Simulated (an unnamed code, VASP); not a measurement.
One calculation of Pt, two programs

Contents of INCAR:

```
SYSTEM = Pt
ALGO = Fast ; EDIFF = 1E-6
ENCUT = 520 ; GGA = PE
ISIF = 2 ; ISMEAR = 0
LASPH = .True. ; LCHARG = .True.
LELF = .True. ; LREAL = .False.
LVHAR = .True. ; LWAVE = .False.
NBANDS = 17 ; NELM = 60
PREC = Accurate ; SIGMA = 0.15
```

KPOINTS

```
k-points
0
Gamma
  16 16 12
  0 0 0
```

Contents of POSCAR:

```
Pt
1.0
    0.0000000000     -1.9849647118     -1.9849647118
    0.0000000000      1.9849647118     -1.9849647118
    3.9699294236      0.0000000000      0.0000000000
Pt
2
Direct
    0.5299753440      0.4820147936      0.5000000000
   -0.0299753440      0.0179852064      0.0000000000
```

Input for the unnamed code:

```yaml
crystal:
  lattice:
    - [0.0, -1.9849647118, -1.9849647118]
    - [0.0, 1.9849647118, -1.9849647118]
    - [3.9699294236, 0.0, 0.0]
  atoms:
    - { symbol: Pt, position: [0.529975344, 0.4820147936, 0.5] }
    - { symbol: Pt, position: [-0.029975344, 0.0179852064, 0.0] }
basis:
  ecutwfc: 420
kpoints:
  mp_grid: { grid: [16, 16, 12] }
hamiltonian:
  xc: pbe
  pseudopotentials: { kind: paw, paw: { folder: soft_1 } }
scf:
  occupations: { method: gaussian, width: 0.15 }
output:
  forces: true
  stress: true
  eigenvalues: true
```

Change from the starting cell: mode 4 frozen in at -0.095 Å and mode 5 at -0.024 Å (largest displacements).

Alike in both runs: task single point; functional PBE; k mesh 16 × 16 × 12; occupations gaussian, width 0.15 eV; no spin polarisation.

```csv
,VASP,unnamed code
version,VASP 6.6.1,unnamed code
potentials or method,"VASP PAW PBE potentials, release 64 (Pt)","scalar-relativistic, plane waves, PAW"
plane-wave cutoff (eV),520,420
valence electrons in the cell,20,36
```

The unnamed code gave:

```
gap on the k mesh at the Fermi level (eV)                     : none
pressure (GPa)                                                : 2.4
traceless stress, the component that is largest in VASP (GPa) : -2.26
rms of the force components (eV/Å)                            : 0.578
```

Problem. What did VASP give for the same quantities?

Solution. gap on the k mesh at the Fermi level (eV): none; pressure (GPa): 2.0; traceless stress, the component that is largest in VASP (GPa): -2.23; rms of the force components (eV/Å): 0.572.

Atom by atom the forces differ by 0.005 eV/Å (rms over components). A gap of «none» marks a metal or a gap that the smearing closes. VASP's potentials hold 20 valence electrons a cell and the unnamed code's 36, so a difference there can come from the potentials and not from the codes.

Spin-orbit coupling is off throughout.

Time and hardware:

|  | unnamed code | VASP |
| --- | --- | --- |
| wall time | 25 s | not given |
| run on | 2 threads | 1 core |
| processor | Arm Neoverse N1 | Intel Xeon 6975P-C (Granite Rapids) |
| launch command | `dft run input.yaml --threads 2 --pin off --max-ram 4096MiB --backend cpu --events-out ev --progress --plain --runs-dir out` | `mpirun -np 1 vasp_std > vasp.out` |

Each run was timed once on a host shared with other jobs, which can slow it. A run may also have computed things that aren't shown. The unnamed code was a development build. These times show the scale of the cost.
